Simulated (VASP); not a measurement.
Write the native input for VASP 6.6.1 that does the following.

* Task: single point
* Functional: PBE
* Potentials or basis: VASP PAW PBE potentials, release 64 (Ge_d, Pd, Ta_pv)
* Cutoff: 500 eV
* k mesh: 6 × 6 × 9
* Occupations: fermi-dirac, width 0.1 eV
* Spin: no spin polarisation
* Dipole correction: no
* Further INCAR settings: ALGO = Normal; EDIFF = 1e-06; NBANDS = 62

The structure of TaGePd lies in POSCAR:

```
TaGePd
1.0
    3.3692040000      5.8356310000      0.0000000000
   -3.3692040000      5.8356310000      0.0000000000
    0.0000000000      0.0000000000      3.6305600000
Ge Pd Ta
3 3 3
Direct
    0.3333000000      0.3334000000      0.0000000000
    0.6667000000      0.6666000000      0.0000000000
    0.0000000000      0.0000000000      0.5000000000
    0.2589000000      0.7411000000      0.0000000000
    0.7411000000      0.0000000000      0.0000000000
    0.0000000000      0.2589000000      0.0000000000
    0.5914000000      0.4086000000      0.5000000000
    0.4086000000      0.0000000000      0.5000000000
    0.0000000000      0.5914000000      0.5000000000
```

The input as run:

INCAR

```
PREC = Accurate
ENCUT = 500
EDIFF = 1E-6
ISMEAR = -1
SIGMA = 0.1
LREAL = F
LASPH = T
NELM = 120
ALGO = Normal
ISIF = 2
LWAVE = F
LCHARG = T
GGA = PE
LELF = T
LVHAR = T
NBANDS = 62
GGA_COMPAT = F
```

KPOINTS

```
Automatic mesh
0
Gamma
  6 6 9
```

Potentials or basis: VASP PAW PBE potentials, release 64 (Ge_d, Pd, Ta_pv).

Launch:

```console
$ cat potpaw_PBE.64/Ge_d/POTCAR potpaw_PBE.64/Pd/POTCAR potpaw_PBE.64/Ta_pv/POTCAR > POTCAR
$ mpirun -np 1 vasp_std > vasp.out
```

It gave:

```yaml
Pressure: 2.9 GPa
Largest_force: 0.237 eV/Å
```

Run time: 12 min on 1 thread of Intel(R) Xeon(R) Platinum 8259CL CPU @ 2.50GHz (Skylake/Cascade Lake), on a shared host, peak memory 0.56 GiB.
